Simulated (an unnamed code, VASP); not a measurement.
CsI in VASP and in the unnamed code

```
CELL_PARAMETERS angstrom
0.00000 3.90508 3.90508
3.90508 0.00000 3.90508
3.90508 3.90508 0.00000
ATOMIC_POSITIONS crystal
Cs 0.00000 0.00000 0.00000
I 0.50000 0.50000 0.50000
```

Alike in both runs: task single point; functional PBE; k mesh 6 × 6 × 6; occupations gaussian, width 0.05 eV; no spin polarisation.

|  | VASP | unnamed code |
| --- | --- | --- |
| version | VASP 6.6.1 | unnamed code |
| potentials or method | VASP PAW PBE potentials, release 64 (Cs_sv, I), cutoff 500 eV | scalar-relativistic, plane waves, PAW |
| valence electrons in the cell | 16 | 26 |

The unnamed code gave:

| Item | Value |
| --- | --- |
| gap on the k mesh at the Fermi level (eV) | 3.91 |
| pressure (GPa) | 0.1 |

**Question.** What did VASP give for the same quantities?

**Answer.** gap on the k mesh at the Fermi level (eV): 3.90; pressure (GPa): 0.2.

VASP's potentials hold 16 valence electrons a cell and the unnamed code's 26, so a difference there can come from the potentials and not from the codes.

Spin-orbit coupling is off throughout.

How long it took:

- unnamed code: 16 s of wall time on 1 thread of an Arm Neoverse N1, started by `dft run input.yaml --threads 1 --pin off --max-ram 2560MiB --backend cpu --events-out ev --progress --plain --runs-dir out`.

Each time is that of a single run on a shared host, so it is rough. A run may also have computed things that aren't shown. The unnamed code was a development build. These times show the scale of the cost.
